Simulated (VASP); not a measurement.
# Ni2GeO (Cmmm) in VASP: relaxation of cell and atoms with PBE

Aim: the relaxation of cell and atoms of Ni2GeO with PBE.

Program: VASP 6.6.1. These are calculated values, not measurements. Logs are shortened: lines on timing, memory, paths and dates and some standing lists are left out, and cuts for length are marked.

### Step 1. The cell of the first run

It takes space group Cmmm (No. 65, orthorhombic). Conventional cell: a = 5.001 Å, b = 6.918 Å, c = 3.427 Å, α = 90.00°, β = 90.00°, γ = 90.00°. Ni (site symmetry m2m) has 2 O at 2.03 Å and 3 Ni at 2.19 to 2.81 Å and 3 Ge at 2.37 to 2.73 Å within 2.9 Å. Within 3.1 Å of Ge (site symmetry mmm) lie 6 Ni at 2.37 to 2.73 Å and 4 O at 3.03 Å. Within 2.7 Å of O (site symmetry mmm) lie 4 Ni at 2.03 Å.

The cell was generated, and may not be a known phase.

### Step 2. Relaxation of cell and atoms, PBE, collinear spin, ferromagnetic start

The input, INCAR:

```
ALGO = Normal
EDIFF = 1E-7
EDIFFG = -0.08
ENCUT = 600
GGA = PE
GGA_COMPAT = F
IBRION = 2
ISIF = 3
ISMEAR = 0
ISPIN = 2
LASPH = T
LCHARG = F
LMAXMIX = 4
LORBIT = 11
LREAL = F
LWAVE = F
MAGMOM = 2 2 0 0
NELM = 200
NELMIN = 4
NSW = 36
PREC = Accurate
SIGMA = 0.15
```

The input, KPOINTS:

```
k-points
0
Gamma
  4 4 4
```

The input, POSCAR:

```
Ni2GeO
1.0
    2.5002501200     -3.4588130100      0.0000000000
    2.5002501200      3.4588130100      0.0000000000
    0.0000000000      0.0000000000      3.4267839700
Ni Ge O
2 1 1
Direct
    0.8420026000      0.1579974000      0.0000000000
    0.1579974000      0.8420026000      0.0000000000
    0.5000000000      0.5000000000      0.0000000000
    0.0000000000      0.0000000000      0.5000000000
```

Potentials or basis: VASP PAW PBE potentials, release 64 (Ni, Ge_d, O).

Command:

```sh
$ cat potpaw_PBE.64/Ni/POTCAR potpaw_PBE.64/Ge_d/POTCAR potpaw_PBE.64/O/POTCAR > POTCAR
$ mpirun -np 1 vasp_std > vasp.out
```

OUTCAR:

```text
EDIFF = 1E-7
   EDIFFG = -0.08
   ENCUT = 600
   GGA = PE
   IBRION = 2
   ISIF = 3
   ISMEAR = 0
   ISPIN = 2
   LASPH = T
   LORBIT = 11
   LREAL = F
   NELM = 200
   NELMIN = 4
   NSW = 36
   PREC = Accurate

 ion  position               nearest neighbor table
   1  0.842  0.158  0.000-   4 2.03   4 2.03   2 2.19   3 2.37   3 2.73   3 2.73   2 2.81   2 2.81

   2  0.158  0.842  0.000-   4 2.03   4 2.03   1 2.19   3 2.37   3 2.73   3 2.73   1 2.81   1 2.81

   3  0.500  0.500  0.000-   1 2.37   2 2.37   2 2.73   1 2.73   2 2.73   1 2.73
   4  0.000  0.000  0.500-   1 2.03   2 2.03   1 2.03   2 2.03

  LATTYP: Found a base centered orthorhombic cell.
 ALAT       =     5.0005002400
 B/A-ratio  =     1.3833867989
 C/A-ratio  =     0.6852882323

  Lattice vectors:

 A1 = (   2.5002501200,  -3.4588130100,   0.0000000000)
 A2 = (   2.5002501200,   3.4588130100,   0.0000000000)
 A3 = (   0.0000000000,   0.0000000000,   3.4267839700)

Analysis of symmetry for initial positions (statically):
=====================================================================
 Subroutine PRICEL returns:
 Original cell was already a primitive cell.

 Routine SETGRP: Setting up the symmetry group for a
 base centered orthorhombic supercell.

 Subroutine GETGRP returns: Found  8 space group operations
 (whereof  8 operations were pure point group operations)
 out of a pool of  8 trial point group operations.

The static configuration has the point symmetry D_2h.

Analysis of symmetry for dynamics (positions and initial velocities):
=====================================================================
 Subroutine PRICEL returns:
 Original cell was already a primitive cell.

 Routine SETGRP: Setting up the symmetry group for a
 base centered orthorhombic supercell.

 Subroutine GETGRP returns: Found  8 space group operations
 (whereof  8 operations were pure point group operations)
 out of a pool of  8 trial point group operations.

The dynamic configuration has the point symmetry D_2h.

Analysis of structural, dynamic, and magnetic symmetry:
=====================================================================
 Subroutine PRICEL returns:
 Original cell was already a primitive cell.

 Routine SETGRP: Setting up the symmetry group for a
 base centered orthorhombic supercell.

 Subroutine GETGRP returns: Found  8 space group operations
 (whereof  8 operations were pure point group operations)
 out of a pool of  8 trial point group operations.

The overall configuration has the point symmetry D_2h.

 Subroutine INISYM returns: Found  8 space group operations
 (whereof  8 operations are pure point group operations),
 and found     1 'primitive' translations

----------------------------------------------------------------------------------------

                                     Primitive cell

  volume of cell :      59.2690

  direct lattice vectors                    reciprocal lattice vectors
     2.500250120 -3.458813010  0.000000000     0.199979992 -0.144558263  0.000000000
     2.500250120  3.458813010  0.000000000     0.199979992  0.144558263  0.000000000
     0.000000000  0.000000000  3.426783970     0.000000000  0.000000000  0.291818804

  length of vectors
     4.267861069  4.267861069  3.426783970     0.246757145  0.246757145  0.291818804

  position of ions in fractional coordinates (direct lattice)
     0.842002600  0.157997400  0.000000000
     0.157997400  0.842002600  0.000000000
     0.500000000  0.500000000  0.000000000
     0.000000000  0.000000000  0.500000000

  ion indices of the primitive-cell ions
   primitive index   ion index
                 1           1
                 2           2
                 3           3
                 4           4

----------------------------------------------------------------------------------------

 KPOINTS: k-points

Automatic generation of k-mesh.
 Grid dimensions read from file:
 generate k-points for:    4    4    4

 Generating k-lattice:

  Cartesian coordinates                     Fractional coordinates (reciprocal lattice)
     0.049994998 -0.036139566  0.000000000     0.250000000 -0.000000000  0.000000000
     0.049994998  0.036139566  0.000000000    -0.000000000  0.250000000  0.000000000
     0.000000000  0.000000000  0.072954701     0.000000000  0.000000000  0.250000000

  Length of vectors
     0.061689286  0.061689286  0.072954701

  Shift w.r.t. Gamma in fractional coordinates (k-lattice)
     0.000000000  0.000000000  0.000000000

 Subroutine IBZKPT returns following result:
 ===========================================

 Found     21 irreducible k-points:

 Following reciprocal coordinates:
            Coordinates               Weight
  0.000000  0.000000  0.000000      1.000000
  0.250000  0.000000  0.000000      4.000000
  0.500000  0.000000  0.000000      2.000000
  0.250000  0.250000  0.000000      2.000000
  0.500000  0.250000  0.000000      4.000000
 -0.250000  0.250000  0.000000      2.000000
[... 13 lines left out ...]
 -0.250000  0.250000  0.500000      2.000000
  0.500000  0.500000  0.500000      1.000000
   k-points           NKPTS =     21   k-points in BZ     NKDIM =     21   number of bands    NBANDS=     26
   number of dos      NEDOS =    301   number of ions     NIONS =      4
   total plane-waves  NPLWV =  36288
   dimension x,y,z NGX =    36 NGY =   36 NGZ =   28
   dimension x,y,z NGXF=    72 NGYF=   72 NGZF=   56
   ions per type =               2   1   1
   NGX,Y,Z   is equivalent  to a cutoff of  14.02, 14.02, 13.58 a.u.
   NGXF,Y,Z  is equivalent  to a cutoff of  28.05, 28.05, 27.17 a.u.
 SYSTEM =  unknown system
   PREC   = accura    normal or accurate (medium, high low for compatibility)
   ISTART =      0    job   : 0-new  1-cont  2-samecut
   ICHARG =      2    charge: 1-file 2-atom 10-const
   ISPIN  =      2    spin polarized calculation?
   LNONCOLLINEAR =      F non collinear calculations
   LSORBIT =      F    spin-orbit coupling
   LASPH  =      T    aspherical Exc in radial PAW
   ENCUT  =  600.0 eV  44.10 Ry    6.64 a.u.   8.52  8.52  6.84*2*pi/ulx,y,z
   NELM   =    200;   NELMIN=  4; NELMDL= -5     # of ELM steps
   EDIFF  = 0.1E-06   stopping-criterion for ELM
   LREAL  =      F    real-space projection
   EDIFFG = -.8E-01   stopping-criterion for IOM
   NSW    =     36    number of steps for IOM
   IBRION =      2    ionic relax: 0-MD 1-quasi-New 2-CG
   NFREE  =      1    steps in history (QN), initial steepest desc. (CG)
   ISIF   =      3    stress and relaxation
   ISYM   =      2    0-nonsym 1-usesym 2-fastsym
   POTIM  = 0.5000    time-step for ionic-motion
   TEBEG  =    0.0;   TEEND  =   0.0 temperature during run
   PSTRESS=    0.0 pullay stress
   NELECT =      40.0000    total number of electrons
   NUPDOWN=      -1.0000    fix difference up-down
   EMIN   =  10.00;   EMAX   =-10.00  energy-range for DOS
   EFERMI =   0.00;   METHOD = LEGACY
   ISMEAR =     0;   SIGMA  =   0.15  broadening in eV -4-tet -1-fermi 0-gaus
   EFERMI_NEDOS =   21; number of points for ismear=-14 and -15
   IALGO  =     38    algorithm
   IMIX   =      4    mixing-type and parameters
     AMIX     =   0.40;   BMIX     =  1.00
     AMIX_MAG =   1.60;   BMIX_MAG =  1.00
  volume/ion in A,a.u.               =      14.82        99.99
  Fermi-wavevector in a.u.,A,eV,Ry     =   1.435993  2.713634 28.056257  2.062077
  Thomas-Fermi vector in A             =   2.555231
   LORBIT       =     11    0 simple, 1 ext, 2 COOP (PROOUT), +10 PAW based schemes
   GGA     = PE    functional components
   LHFCALC =     F    Hartree Fock is set to
   AEXX    =    0.0000 exact exchange contribution
   IVDW    =     0    specifies the selected vdW correction
   LEPSILON=     F    determine dielectric tensor
   LRPA    =     F    only Hartree local field effects (RPA)
 conjugate gradient relaxation of ions
 spin polarized calculation
 Gauss-broadening in eV      SIGMA  =   0.15
  energy-cutoff  :      600.00
  volume of cell :       59.27
 maximum number of plane-waves:      2006
 NGX is ok and might be reduce to    36

--------------------------------------- Ionic step        1  -------------------------------------------

 number of electron      39.9999994 magnetization       0.0014321

 Free energy of the ion-electron system (eV)
  ---------------------------------------------------
  ext. energy  EPLUGINS =         0.00000000
  ---------------------------------------------------
  free energy    TOTEN  =       -20.29806071 eV

  energy without entropy =      -20.25017179  energy(sigma->0) =      -20.27411625

------------------------ aborting loop because EDIFF is reached ----------------------------------------

  FORCE on cell =-STRESS in cart. coord.  units (eV):
  Direction    XX          YY          ZZ          XY          YZ          ZX
  --------------------------------------------------------------------------------------
  -------------------------------------------------------------------------------------
  Total       -3.6359853     -0.9864580     -4.5896629     -0.0000000      0.0000000      0.0000000
  in kB      -98.2891178    -26.6662479   -124.0692368     -0.0000000      0.0000000      0.0000000
  external PRESSURE =     -83.0082008 kB  Pullay stress =       0.0000000 kB
[... 183 lines left out ...]
--------------------------------------- Ionic step        6  -------------------------------------------

 number of electron      40.0000005 magnetization       0.0000000

 number of electron      40.0000005 magnetization      -0.0000000

 Free energy of the ion-electron system (eV)
  ---------------------------------------------------
  ext. energy  EPLUGINS =         0.00000000
  ---------------------------------------------------
  free energy    TOTEN  =       -20.73374283 eV

  energy without entropy =      -20.69531835  energy(sigma->0) =      -20.71453059

 E-fermi :   6.7891     XC(G=0): -11.7054

 val. band max:        6.7716172792   @ k =   0.0000   0.0000   0.2500
 cond. band min:       6.8110949446   @ k =   0.5000   0.2500   0.0000
 fundamental gap:      0.0394776654
 Fermi energy:         6.7891188738

 spin component 1

 k-point     1 :       0.0000    0.0000    0.0000
  band No.  band energies     occupation
      1     -18.0897      1.00000
      2     -18.0330      1.00000
      3     -17.9161      1.00000
      4     -17.8951      1.00000
      5     -17.8879      1.00000
      6     -12.7045      1.00000
[... 598 lines left out ...]
     25      14.9756      0.00000
     26      16.0258      0.00000
 Fermi energy:         6.7891188738

 spin component 2

 k-point     1 :       0.0000    0.0000    0.0000
  band No.  band energies     occupation
      1     -18.0897      1.00000
      2     -18.0330      1.00000
      3     -17.9161      1.00000
      4     -17.8951      1.00000
      5     -17.8879      1.00000
      6     -12.7045      1.00000
[... 629 lines left out ...]
  FREE ENERGIE OF THE ION-ELECTRON SYSTEM (eV)
  ---------------------------------------------------
  free  energy   TOTEN  =       -20.7337428344 eV

  energy  without entropy=      -20.6953183518  energy(sigma->0) =      -20.71453059

 reached required accuracy - stopping structural energy minimisation

 total charge

# of ion       s       p       d       tot
------------------------------------------
    1        0.419   0.454   8.407   9.280
    2        0.419   0.454   8.407   9.280
    3        1.208   1.030  10.043  12.281
    4        1.573   3.341   0.000   4.915
--------------------------------------------------
tot          3.620   5.279  26.856  35.756

 magnetization (x)

# of ion       s       p       d       tot
------------------------------------------
    1        0.000   0.000   0.000   0.000
    2        0.000   0.000   0.000   0.000
    3        0.000  -0.000  -0.000  -0.000
    4       -0.000   0.000   0.000  -0.000
--------------------------------------------------
tot          0.000   0.000   0.000   0.000
```

It took 8.2 min on 1 thread of Oxide Virtual Turin-like, shared host; peak memory 0.23 GiB.

What came out:

```yaml
Free_energy: -20.7337 eV
Relaxed_volume: 12.95 Å³/atom
Relaxed_cell: a = 4.223 Å, b = 4.223 Å, c = 3.131 Å, α = 90.00°, β = 90.00°, γ = 111.96°
Space_group_after_relaxing_to_0.1_Å: Cmmm (No. 65)
Energy_gained_by_relaxing: 108.9 meV/atom
Ionic_steps: 6
Pressure_after_relaxing: -0.1 GPa
Largest_force_after_relaxing: 0.059 eV/Å
Band_gap_on_the_k_mesh: zero (filled and empty bands overlap)
Net_moment: 0.00 μB per cell
Valence_electrons_inside_the_program's_atomic_spheres: Ni 9.28; Ge 12.28; O 4.92
```

Forces on the atoms (eV/Å):
```
Ni   0.000  0.059  0.000
Ni   0.000 -0.059  0.000
Ge   0.000  0.000  0.000
O    0.000  0.000  0.000
```

Step by step:
| step | energy change (eV) | largest force (eV/Å) | pressure (GPa) | volume (Å³) |
| --- | --- | --- | --- | --- |
| 1 | 0.0000 | 1.4008 | -8.30 | 59.27 |
| 2 | -0.3832 | 0.3688 | -0.13 | 52.90 |
| 3 | -0.3965 | 0.1865 | 2.37 | 51.67 |
| 4 | -0.4287 | 0.0221 | -1.61 | 52.46 |
| 5 | -0.4294 | 0.0073 | -1.11 | 52.35 |
| 6 | -0.4357 | 0.0593 | -0.07 | 51.80 |

Final structure:
```
CELL_PARAMETERS angstrom
2.36285 -3.50070 0.00000
2.36285 3.50070 0.00000
0.00000 0.00000 3.13102
ATOMIC_POSITIONS crystal
Ni 0.82765 0.17235 0.00000
Ni 0.17235 0.82765 0.00000
Ge 0.50000 0.50000 0.00000
O 0.00000 0.00000 0.50000
```

Levels at points of the mesh, in eV from the Fermi level:
Spin up:
```tsv
k point	band 18	band 19	band 20	band 21	band 22	band 23
(0.00, 0.00, 0.00)	-1.03	-0.08	0.10	2.13	2.29	2.73
(0.50, 0.00, 0.00)	-0.84	-0.70	-0.07	0.42	0.95	4.18
(0.50, 0.50, 0.00)	-0.87	-0.59	0.50	0.71	0.90	3.87
(0.00, 0.00, 0.50)	-0.94	-0.91	-0.57	-0.28	3.21	3.41
(0.50, 0.00, 0.50)	-0.89	-0.76	-0.66	-0.19	0.73	3.52
(0.50, 0.50, 0.50)	-1.07	-1.07	-0.74	-0.49	-0.43	0.29
```
Spin down:
| k point | band 17 | band 18 | band 19 | band 20 | band 21 | band 22 | band 23 | band 24 |
| --- | --- | --- | --- | --- | --- | --- | --- | --- |
| (0.00, 0.00, 0.00) | -1.17 | -1.03 | -0.08 | 0.10 | 2.13 | 2.29 | 2.73 | 3.38 |
| (0.50, 0.00, 0.00) | -1.21 | -0.84 | -0.70 | -0.07 | 0.42 | 0.95 | 4.18 | 5.23 |
| (0.50, 0.50, 0.00) | -1.33 | -0.87 | -0.59 | 0.50 | 0.71 | 0.90 | 3.87 | 5.63 |
| (0.00, 0.00, 0.50) | -0.99 | -0.94 | -0.91 | -0.57 | -0.28 | 3.21 | 3.41 | 5.05 |
| (0.50, 0.00, 0.50) | -1.20 | -0.89 | -0.76 | -0.66 | -0.19 | 0.73 | 3.52 | 4.36 |
| (0.50, 0.50, 0.50) | -1.27 | -1.07 | -1.07 | -0.74 | -0.49 | -0.43 | 0.29 | 4.91 |

Caveat: the k points lie up to 0.50 Å⁻¹ apart in the final cell, too coarse for converged energies and pressures of a metal; the moments typed at the start vanished in this run; the relaxation stopped at a loose force limit of 0.08 eV/Å, so its end isn't a converged minimum.

The gap in the log of VASP goes by the Fermi energy; the results here count the filled bands.